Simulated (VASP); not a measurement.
# Al16CN15 (a cell with a defect) in VASP: a series of runs

Aim: see how the results for Al16CN15 (a cell with a defect) move with the level of theory and the settings. Levels: PBE, r2SCANh. Tasks: relaxation of the atoms, single point.

Everything below comes from runs of VASP 6.6.1. Logs are shortened: lines on timing, memory, paths and dates and some standing lists are left out, and cuts for length are marked.

## (1) The cell of the first run

The cell holds a defect, 32 atoms: a = 6.260 Å, b = 6.260 Å, c = 10.035 Å, α = 90.00°, β = 90.00°, γ = 120.00°.

## (2) Relaxation of the atoms, PBE

INCAR

```
SYSTEM = Al16CN15
ALGO     = Normal         ! electronic algorithm
EDIFF    = 1E-7           ! SCF threshold, eV
EDIFFG   = -0.03          ! ionic threshold
ENCUT    = 520            ! plane-wave cutoff, eV
GGA      = PE             ! functional
GGA_COMPAT= .False.      
IBRION   = 2              ! ionic algorithm
ISIF     = 2              ! what is computed and relaxed
ISMEAR   = 0              ! smearing method
ISYM     = -1           
LASPH    = .True.         ! aspherical terms in the spheres
LCHARG   = .False.        ! write CHGCAR
LREAL    = Auto         
LWAVE    = .False.        ! write WAVECAR
NELECT   = 126.0        
NELM     = 120            ! most SCF steps
NELMIN   = 4            
NSW      = 100            ! ionic steps
PREC     = Accurate       ! precision mode
SIGMA    = 0.01           ! smearing width, eV
```

KPOINTS

```
explicit points
1
Reciprocal
  0.25000000   0.25000000   0.25000000 1
```

POSCAR

```
Al16CN15
1.0
    6.2595139100      0.0000000600      0.0000000000
   -3.1297570100      5.4208980300      0.0000000000
    0.0000000000      0.0000000000     10.0348065900
Al N C
16 15 1
Direct
    0.3333333300      0.1666666700      0.2496176900
    0.1666666700      0.3333333300      0.4996176900
    0.3333333300      0.1666666700      0.7496176900
    0.1666666700      0.3333333300      0.9996176900
    0.3333333300      0.6666666700      0.2496176900
    0.1666666700      0.8333333300      0.4996176900
    0.3333333300      0.6666666700      0.7496176900
    0.1666666700      0.8333333300      0.9996176900
    0.8333333300      0.1666666700      0.2496176900
    0.6666666700      0.3333333300      0.4996176900
    0.8333333300      0.1666666700      0.7496176900
    0.6666666700      0.3333333300      0.9996176900
    0.8333333300      0.6666666700      0.2496176900
    0.6666666700      0.8333333300      0.4996176900
    0.8333333300      0.6666666700      0.7496176900
    0.6666666700      0.8333333300      0.9996176900
    0.3333333300      0.1666666700      0.4403823100
    0.1666666700      0.3333333300      0.1903823100
    0.3333333300      0.1666666700      0.9403823100
    0.1666666700      0.3333333300      0.6903823100
    0.3333333300      0.6666666700      0.4403823100
    0.1666666700      0.8333333300      0.1903823100
    0.3333333300      0.6666666700      0.9403823100
    0.1666666700      0.8333333300      0.6903823100
    0.8333333300      0.1666666700      0.4403823100
    0.6666666700      0.3333333300      0.1903823100
    0.8333333300      0.1666666700      0.9403823100
    0.6666666700      0.3333333300      0.6903823100
    0.6666666700      0.8333333300      0.1903823100
    0.8333333300      0.6666666700      0.9403823100
    0.6666666700      0.8333333300      0.6903823100
    0.8333333300      0.6666666700      0.4403823100
```

Potentials or basis: VASP PAW PBE potentials, release 64 (Al, N, C).

Started as:

```sh
cat potpaw_PBE.64/Al/POTCAR potpaw_PBE.64/N/POTCAR potpaw_PBE.64/C/POTCAR > POTCAR
mpirun -np 1 vasp_std > vasp.out
```

OUTCAR:

```text
SYSTEM = Al16CN15
   EDIFF = 1E-7
   EDIFFG = -0.03
   ENCUT = 520
   GGA = PE
   IBRION = 2
   ISIF = 2
   ISMEAR = 0
   ISYM = -1
   LASPH = .True.
   LREAL = Auto
   NELECT = 126.0
   NELM = 120
   NELMIN = 4
   NSW = 100
   PREC = Accurate

 ion  position               nearest neighbor table
   1  0.333  0.167  0.250-  18 1.90  26 1.90  22 1.90  17 1.91   2 3.09   4 3.09  10 3.09  12 3.09
                             6 3.09   8 3.09  13 3.13  13 3.13   9 3.13   9 3.13   5 3.13   5 3.13
   2  0.167  0.333  0.500-  17 1.90  25 1.90  21 1.90  20 1.91   1 3.09   3 3.09   9 3.09  11 3.09
                             5 3.09   7 3.09  14 3.13  14 3.13  10 3.13  10 3.13   6 3.13   6 3.13
   3  0.333  0.167  0.750-  20 1.90  28 1.90  24 1.90  19 1.91   2 3.09   4 3.09  10 3.09  12 3.09
                             6 3.09   8 3.09  15 3.13  15 3.13  11 3.13  11 3.13   7 3.13   7 3.13
   4  0.167  0.333  1.000-  19 1.90  27 1.90  23 1.90  18 1.91   1 3.09   3 3.09   9 3.09  11 3.09
                             5 3.09   7 3.09  16 3.13  16 3.13  12 3.13  12 3.13   8 3.13   8 3.13
   5  0.333  0.667  0.250-  22 1.90  29 1.90  18 1.90  21 1.91   6 3.09   8 3.09  14 3.09  16 3.09
                             2 3.09   4 3.09   9 3.13   9 3.13  13 3.13  13 3.13   1 3.13   1 3.13
   6  0.167  0.833  0.500-  21 1.90  32 1.90  17 1.90  24 1.91   5 3.09   7 3.09  13 3.09  15 3.09
                             1 3.09   3 3.09  10 3.13  10 3.13  14 3.13  14 3.13   2 3.13   2 3.13
   7  0.333  0.667  0.750-  24 1.90  31 1.90  20 1.90  23 1.91   6 3.09   8 3.09  14 3.09  16 3.09
                             2 3.09   4 3.09  11 3.13  11 3.13  15 3.13  15 3.13   3 3.13   3 3.13
   8  0.167  0.833  1.000-  23 1.90  30 1.90  19 1.90  22 1.91   5 3.09   7 3.09  13 3.09  15 3.09
                             1 3.09   3 3.09  12 3.13  12 3.13  16 3.13  16 3.13   4 3.13   4 3.13
   9  0.833  0.167  0.250-  26 1.90  18 1.90  29 1.90  25 1.91  10 3.09  12 3.09   2 3.09   4 3.09
                            14 3.09  16 3.09   5 3.13   5 3.13   1 3.13   1 3.13  13 3.13  13 3.13
  10  0.667  0.333  0.500-  25 1.90  17 1.90  32 1.90  28 1.91   9 3.09  11 3.09   1 3.09   3 3.09
                            13 3.09  15 3.09   6 3.13   6 3.13   2 3.13   2 3.13  14 3.13  14 3.13
  11  0.833  0.167  0.750-  28 1.90  20 1.90  31 1.90  27 1.91  10 3.09  12 3.09   2 3.09   4 3.09
                            14 3.09  16 3.09   7 3.13   7 3.13   3 3.13   3 3.13  15 3.13  15 3.13
[... 9 lines left out ...]
                             9 3.09  11 3.09   4 3.13   4 3.13   8 3.13   8 3.13  12 3.13  12 3.13
  17  0.333  0.167  0.440-   2 1.90  10 1.90   6 1.90   1 1.91
  18  0.167  0.333  0.190-   1 1.90   9 1.90   5 1.90   4 1.91
  19  0.333  0.167  0.940-   4 1.90  12 1.90   8 1.90   3 1.91
  20  0.167  0.333  0.690-   3 1.90  11 1.90   7 1.90   2 1.91
  21  0.333  0.667  0.440-   6 1.90  14 1.90   2 1.90   5 1.91
  22  0.167  0.833  0.190-   5 1.90  13 1.90   1 1.90   8 1.91
[... 8 lines left out ...]
  31  0.667  0.833  0.690-  15 1.90   7 1.90  11 1.90  14 1.91
  32  0.833  0.667  0.440-  14 1.90   6 1.90  10 1.90  13 1.91

IMPORTANT INFORMATION: All symmetrisations will be switched off!
NOSYMM: (Re-)initialisation of all symmetry stuff for point group C_1.

----------------------------------------------------------------------------------------

                                     Primitive cell

  volume of cell :     340.5029

  direct lattice vectors                    reciprocal lattice vectors
     6.259513910  0.000000060  0.000000000     0.159756813  0.092235641  0.000000000
    -3.129757010  5.420898030  0.000000000    -0.000000002  0.184471279  0.000000000
     0.000000000  0.000000000 10.034806590     0.000000000  0.000000000  0.099653141

  length of vectors
     6.259513910  6.259513910 10.034806590     0.184471279  0.184471279  0.099653141

  position of ions in fractional coordinates (direct lattice)
     0.333333330  0.166666670  0.249617690
     0.166666670  0.333333330  0.499617690
     0.333333330  0.166666670  0.749617690
     0.166666670  0.333333330  0.999617690
     0.333333330  0.666666670  0.249617690
     0.166666670  0.833333330  0.499617690
[... 24 lines left out ...]
     0.666666670  0.833333330  0.690382310
     0.833333330  0.666666670  0.440382310

  ion indices of the primitive-cell ions
   primitive index   ion index
                 1           1
                 2           2
                 3           3
                 4           4
                 5           5
                 6           6
[... 24 lines left out ...]
                31          31
                32          32

----------------------------------------------------------------------------------------

 KPOINTS: explicit points

Read explicit list of k-points.

 Found      1 k-points:

 Following reciprocal coordinates:
            Coordinates               Weight
  0.250000  0.250000  0.250000      1.000000
   k-points           NKPTS =      1   k-points in BZ     NKDIM =      1   number of bands    NBANDS=     80
   number of dos      NEDOS =    301   number of ions     NIONS =     32
   total plane-waves  NPLWV = 184320
   dimension x,y,z NGX =    48 NGY =   48 NGZ =   80
   dimension x,y,z NGXF=    96 NGYF=   96 NGZF=  160
   ions per type =              16  15   1
   NGX,Y,Z   is equivalent  to a cutoff of  12.75, 12.75, 13.25 a.u.
   NGXF,Y,Z  is equivalent  to a cutoff of  25.50, 25.50, 26.51 a.u.
 SYSTEM =  Al16CN15
   PREC   = accura    normal or accurate (medium, high low for compatibility)
   ISTART =      0    job   : 0-new  1-cont  2-samecut
   ICHARG =      2    charge: 1-file 2-atom 10-const
   ISPIN  =      1    spin polarized calculation?
   LNONCOLLINEAR =      F non collinear calculations
   LSORBIT =      F    spin-orbit coupling
   LASPH  =      T    aspherical Exc in radial PAW
   ENCUT  =  520.0 eV  38.22 Ry    6.18 a.u.  11.64 11.64 18.66*2*pi/ulx,y,z
   NELM   =    120;   NELMIN=  4; NELMDL= -5     # of ELM steps
   EDIFF  = 0.1E-06   stopping-criterion for ELM
   LREAL  =      T    real-space projection
   EDIFFG = -.3E-01   stopping-criterion for IOM
   NSW    =    100    number of steps for IOM
   IBRION =      2    ionic relax: 0-MD 1-quasi-New 2-CG
   NFREE  =      1    steps in history (QN), initial steepest desc. (CG)
   ISIF   =      2    stress and relaxation
   ISYM   =     -1    0-nonsym 1-usesym 2-fastsym
   POTIM  = 0.5000    time-step for ionic-motion
   TEBEG  =    0.0;   TEEND  =   0.0 temperature during run
   PSTRESS=    0.0 pullay stress
   NELECT =     126.0000    total number of electrons
   NUPDOWN=      -1.0000    fix difference up-down
   EMIN   =  10.00;   EMAX   =-10.00  energy-range for DOS
   EFERMI =   0.00;   METHOD = LEGACY
   ISMEAR =     0;   SIGMA  =   0.01  broadening in eV -4-tet -1-fermi 0-gaus
   EFERMI_NEDOS =   21; number of points for ismear=-14 and -15
   IALGO  =     38    algorithm
   IMIX   =      4    mixing-type and parameters
     AMIX     =   0.40;   BMIX     =  1.00
     AMIX_MAG =   1.60;   BMIX_MAG =  1.00
  volume/ion in A,a.u.               =      10.64        71.81
  Fermi-wavevector in a.u.,A,eV,Ry     =   1.175325  2.221043 18.794944  1.381389
  Thomas-Fermi vector in A             =   2.311708
   LORBIT       =      0    0 simple, 1 ext, 2 COOP (PROOUT), +10 PAW based schemes
   GGA     = PE    functional components
   LHFCALC =     F    Hartree Fock is set to
   AEXX    =    0.0000 exact exchange contribution
   IVDW    =     0    specifies the selected vdW correction
   LEPSILON=     F    determine dielectric tensor
   LRPA    =     F    only Hartree local field effects (RPA)
 conjugate gradient relaxation of ions
 non-spin polarized calculation
 Gauss-broadening in eV      SIGMA  =   0.01
  energy-cutoff  :      520.00
  volume of cell :      340.50
 maximum number of plane-waves:      9148
 NGX is ok and might be reduce to    48

--------------------------------------- Ionic step        1  -------------------------------------------

 number of electron     125.9999984 magnetization

 Free energy of the ion-electron system (eV)
  ---------------------------------------------------
  ext. energy  EPLUGINS =         0.00000000
  ---------------------------------------------------
  free energy    TOTEN  =      -242.85934562 eV

  energy without entropy =     -242.85934556  energy(sigma->0) =     -242.85934559

------------------------ aborting loop because EDIFF is reached ----------------------------------------

  FORCE on cell =-STRESS in cart. coord.  units (eV):
  Direction    XX          YY          ZZ          XY          YZ          ZX
  --------------------------------------------------------------------------------------
  -------------------------------------------------------------------------------------
  Total       -3.2629897    -10.4491392     -4.1923650     -6.5275532      3.2113315      1.5506246
  in kB      -15.3534304    -49.1666075    -19.7264442    -30.7142664     15.1103617      7.2961943
  external PRESSURE =     -28.0821607 kB  Pullay stress =       0.0000000 kB
[... 179 lines left out ...]
  FREE ENERGIE OF THE ION-ELECTRON SYSTEM (eV)
  ---------------------------------------------------
  free  energy   TOTEN  =      -243.1704206168 eV

  energy  without entropy=     -243.1704206164  energy(sigma->0) =     -243.17042062

[... ionic steps 4 to 9 ...]

--------------------------------------- Ionic step       10  -------------------------------------------

 number of electron     125.9999989 magnetization

------------------------ aborting loop because EDIFF is reached ----------------------------------------

  FORCE on cell =-STRESS in cart. coord.  units (eV):
  Direction    XX          YY          ZZ          XY          YZ          ZX
  --------------------------------------------------------------------------------------
  -------------------------------------------------------------------------------------
  Total        0.3462197    -10.0733078     -6.5520794     -8.8617189      2.1253906      0.7317118
  in kB        1.6290767    -47.3981982    -30.8296703    -41.6972770     10.0006557      3.4429424
  external PRESSURE =     -25.5329306 kB  Pullay stress =       0.0000000 kB
[... 117 lines left out ...]
  energy  without entropy=     -243.2535613574  energy(sigma->0) =     -243.25356136

--------------------------------------- Ionic step       12  -------------------------------------------

 number of electron     125.9999989 magnetization

 Free energy of the ion-electron system (eV)
  ---------------------------------------------------
  ext. energy  EPLUGINS =         0.00000000
  ---------------------------------------------------
  free energy    TOTEN  =      -243.25405525 eV

  energy without entropy =     -243.25405525  energy(sigma->0) =     -243.25405525

 E-fermi :   6.0651     XC(G=0): -10.8115

 val. band max:        5.9574363214   @ k =   0.2500   0.2500   0.2500
 cond. band min:       6.1432190072   @ k =   0.2500   0.2500   0.2500
 fundamental gap:      0.1857826859
 Fermi energy:         6.0651292813

 k-point     1 :       0.2500    0.2500    0.2500
  band No.  band energies     occupation
      1      -8.5735      2.00000
      2      -8.1762      2.00000
      3      -7.9795      2.00000
      4      -7.9202      2.00000
      5      -7.6455      2.00000
      6      -7.6111      2.00000
[... 67 lines left out ...]
     74      12.8035      0.00000
     75      13.0724      0.00000
 [bands above 75 left out]

------------------------ aborting loop because EDIFF is reached ----------------------------------------

  FORCE on cell =-STRESS in cart. coord.  units (eV):
  Direction    XX          YY          ZZ          XY          YZ          ZX
  --------------------------------------------------------------------------------------
  -------------------------------------------------------------------------------------
  Total        0.2874950    -10.1076594     -6.4315200     -8.8278331      2.1224386      0.6879703
  in kB        1.3527576    -47.5598335    -30.2623988    -41.5378336      9.9867656      3.2371248
  external PRESSURE =     -25.4898249 kB  Pullay stress =       0.0000000 kB
[... 47 lines left out ...]
  FREE ENERGIE OF THE ION-ELECTRON SYSTEM (eV)
  ---------------------------------------------------
  free  energy   TOTEN  =      -243.2540552518 eV

  energy  without entropy=     -243.2540552518  energy(sigma->0) =     -243.25405525

 reached required accuracy - stopping structural energy minimisation
```

It took 7.5 min on 1 thread of Intel Xeon Platinum 8488C (Sapphire Rapids), shared host; peak memory 0.48 GiB.

Results:

- Free energy: -243.2541 eV
- Energy gained by relaxing: 12.3 meV/atom
- Ionic steps: 12
- Largest force after relaxing: 0.026 eV/Å

Forces in eV/Å, atoms in the order of the input:
```
Al   0.001 -0.006 -0.013
Al   0.000  0.005  0.008
Al  -0.010  0.017  0.009
Al   0.008 -0.004 -0.022
Al  -0.005 -0.008 -0.004
Al  -0.018 -0.015 -0.007
Al  -0.002 -0.005  0.003
Al   0.000  0.008 -0.004
Al  -0.005 -0.004 -0.015
Al   0.011  0.019  0.001
Al   0.004  0.010  0.013
Al  -0.009 -0.006 -0.011
Al   0.003 -0.019 -0.014
Al   0.007 -0.003  0.006
Al  -0.013  0.012  0.014
Al   0.005 -0.010 -0.008
N    0.010 -0.004  0.009
N    0.007 -0.007 -0.003
N   -0.014  0.011 -0.007
N    0.004  0.004 -0.014
N    0.002  0.008  0.001
N    0.025  0.002  0.005
N   -0.006 -0.006  0.001
N    0.008 -0.002 -0.001
N   -0.006  0.001  0.017
N    0.006 -0.016  0.008
N    0.006  0.013 -0.005
N    0.008 -0.014 -0.008
N    0.002 -0.008  0.002
N   -0.007  0.003  0.018
N   -0.005  0.011  0.015
C   -0.017  0.013  0.007
```

Step by step:
| step | energy change (eV) | largest force (eV/Å) | pressure (GPa) |
| --- | --- | --- | --- |
| 1 | 0.0000 | 1.7335 | -2.81 |
| 2 | -0.3111 | 0.6913 | -2.84 |
| 3 | -0.3111 | 0.6923 | -2.84 |
| 4 | -0.3617 | 0.3829 | -2.79 |
| 5 | -0.3645 | 0.3229 | -2.77 |
| 6 | -0.3857 | 0.1762 | -2.67 |
| 7 | -0.3860 | 0.1574 | -2.66 |
| 8 | -0.3926 | 0.0997 | -2.58 |
| 9 | -0.3927 | 0.1069 | -2.57 |
| 10 | -0.3942 | 0.0663 | -2.55 |
| 11 | -0.3942 | 0.0509 | -2.56 |
| 12 | -0.3947 | 0.0256 | -2.55 |

Final structure:
```
CELL_PARAMETERS angstrom
6.25951 0.00000 0.00000
-3.12976 5.42090 0.00000
0.00000 0.00000 10.03481
ATOMIC_POSITIONS crystal
Al 0.33108 0.16714 0.25193
Al 0.16652 0.33400 0.50005
Al 0.33278 0.16924 0.74998
Al 0.16653 0.33331 0.00071
Al 0.33211 0.66357 0.25199
Al 0.18138 0.84229 0.50044
Al 0.33187 0.66369 0.74981
Al 0.16773 0.83467 0.99722
Al 0.83604 0.16743 0.25150
Al 0.65843 0.31923 0.49761
Al 0.83726 0.16767 0.74927
Al 0.66454 0.33095 0.99799
Al 0.83183 0.66277 0.23237
Al 0.65851 0.84070 0.49954
Al 0.83567 0.66791 0.74936
Al 0.66575 0.83322 0.99771
N 0.33101 0.16874 0.43991
N 0.16768 0.33219 0.19010
N 0.33155 0.16841 0.93961
N 0.16817 0.33265 0.68984
N 0.33132 0.66799 0.43972
N 0.16878 0.83171 0.19102
N 0.33263 0.66788 0.94022
N 0.17112 0.83460 0.69154
N 0.83241 0.16827 0.43935
N 0.66448 0.32726 0.19004
N 0.83156 0.16744 0.94009
N 0.66987 0.33378 0.69043
N 0.66813 0.83272 0.19117
N 0.83197 0.66728 0.94106
N 0.66813 0.83168 0.69134
C 0.83317 0.66963 0.45709
```

Levels at points of the mesh, in eV from the Fermi level:
```csv
k point,band 59,band 60,band 61,band 62,band 63,band 64,band 65,band 66,band 67,band 68
"(0.25, 0.25, 0.25)",-0.96,-0.91,-0.70,-0.46,-0.11,0.08,5.32,5.77,5.98,6.05
```

Caveat: the cell carries a net charge on a neutralising background, which shifts energy and pressure; the cell is charged against a uniform background, so pressure and absolute levels hang on convention.

[end of part 1 of 3]
